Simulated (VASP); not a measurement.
The system is Cs3N.

```xyz
4
Lattice="5.9122 0.0000 0.0000 0.0000 5.9122 0.0000 0.0000 0.0000 5.9122" Properties=species:S:1:pos:R:3 pbc="T T T"
Cs    0.0000    2.9561    2.9561
Cs    2.9561    0.0000    2.9561
Cs    2.9561    2.9561    0.0000
N     2.9561    2.9561    2.9561
```

The cell was generated, and may not be a known phase.

* Program: VASP 6.6.1
* Task: relaxation of cell and atoms
* Functional: PBE
* Potentials or basis: VASP PAW PBE potentials, release 64 (Cs_sv, N)
* Cutoff: 600 eV
* k mesh: 3 × 3 × 3
* Occupations: gaussian, width 0.15 eV
* Spin: no spin polarisation

At the start: pressure 1.3 GPa; volume 51.66 Å³/atom.

Task: How do energy, volume and symmetry change on relaxing?

Result: Over 4 steps the energy falls by 27.1 meV/atom and the volume is 59.54 Å³/atom (+15.2 %); space group Pm-3m (No. 221, to 0.1 Å) before and after.

Step by step:
| step | energy change (eV) | largest force (eV/Å) | pressure (GPa) | volume (Å³) |
| --- | --- | --- | --- | --- |
| 1 | 0.0000 | 0.0000 | 1.27 | 206.65 |
| 2 | -0.0738 | 0.0000 | 0.65 | 219.14 |
| 3 | -0.1023 | 0.0000 | -0.23 | 245.84 |
| 4 | -0.1083 | 0.0000 | -0.02 | 238.16 |

Final structure:
```
Cs N
1.0
     6.19858    0.00000    0.00000
     0.00000    6.19858    0.00000
     0.00000    0.00000    6.19858
Cs N
3 1
Direct
  0.00000 0.50000 0.50000
  0.50000 0.00000 0.50000
  0.50000 0.50000 0.00000
  0.50000 0.50000 0.50000
```

Caveat: the volume moved by over 15 % at a fixed basis, so the end points are rough.

Time and hardware: the PBE cell relaxation behind this (4 atoms in its input) took 76 s of wall time on one MPI rank of Intel Xeon 8481C. Command: `mpirun -np 1 vasp_std > vasp.out`. The host was shared with other jobs, which can slow a run.
